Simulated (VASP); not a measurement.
Here is a VASP 6.6.1 calculation.

INCAR

```
PREC = Accurate
ENCUT = 400
EDIFF = 1E-6
ISMEAR = 0
SIGMA = 0.1
LREAL = F
LASPH = T
NELM = 120
ALGO = Normal
ISIF = 2
LWAVE = F
LCHARG = F
LDIPOL = T
IDIPOL = 3
DIPOL = 0.5 0.5 0.319
GGA = PE
NBANDS = 84
GGA_COMPAT = F
NELMDL = -8
```

The input KPOINTS:

```
Automatic mesh
0
Gamma
  5 5 1
```

Contents of POSCAR:

```
Ti12H
1.0
    5.8150893848      0.0000000000      0.0000000000
    0.0000000000      5.8150893848      0.0000000000
    0.0000000000      0.0000000000     19.3059824399
Ti H
12 1
Direct
    0.2500000000      0.2500000000      0.2071896632
    0.2500000000      0.7500000000      0.2071896632
    0.7500000000      0.2500000000      0.2071896632
    0.7500000000      0.7500000000      0.2071896632
    0.0000000000      0.0000000000      0.3057583539
    0.0000000000      0.5000000000      0.3057583539
    0.5000000000      0.0000000000      0.3057583539
    0.5000000000      0.5000000000      0.3057583539
    0.2500000000      0.2500000000      0.4043297182
    0.2500000000      0.7500000000      0.4043297182
    0.7500000000      0.2500000000      0.4043297182
    0.7500000000      0.7500000000      0.4043297182
    0.2500000000      0.5000000000      0.4720428990
```

Potentials or basis: VASP PAW PBE potentials, release 64 (Ti_sv, H).

Launch:

```sh
$ cat potpaw_PBE.64/Ti_sv/POTCAR potpaw_PBE.64/H/POTCAR > POTCAR
$ mpirun -np 1 vasp_std > vasp.out
```

**Question.** Estimate the largest force.

**Answer.** 0.807 eV/Å.

**Question.** What does it give for the band gap on the k mesh?

**Answer.** Zero (an odd number of electrons rules out a gap without spin polarisation).

Forces on the atoms (eV/Å):
```
Ti   0.000 -0.010  0.000
Ti   0.000  0.010  0.000
Ti   0.000 -0.008  0.048
Ti   0.000  0.008  0.048
Ti  -0.119  0.000 -0.187
Ti  -0.071  0.000 -0.149
Ti   0.119  0.000 -0.187
Ti   0.071  0.000 -0.149
Ti   0.000  0.749  0.299
Ti   0.000 -0.749  0.299
Ti   0.000 -0.131 -0.027
Ti   0.000  0.131 -0.027
H    0.000  0.000  0.030
```

Timing: the PBE single point behind this (13 atoms in its input) took 12 min of wall time on one MPI rank of Intel Xeon 6975P-C (Granite Rapids). The host was shared with other jobs.
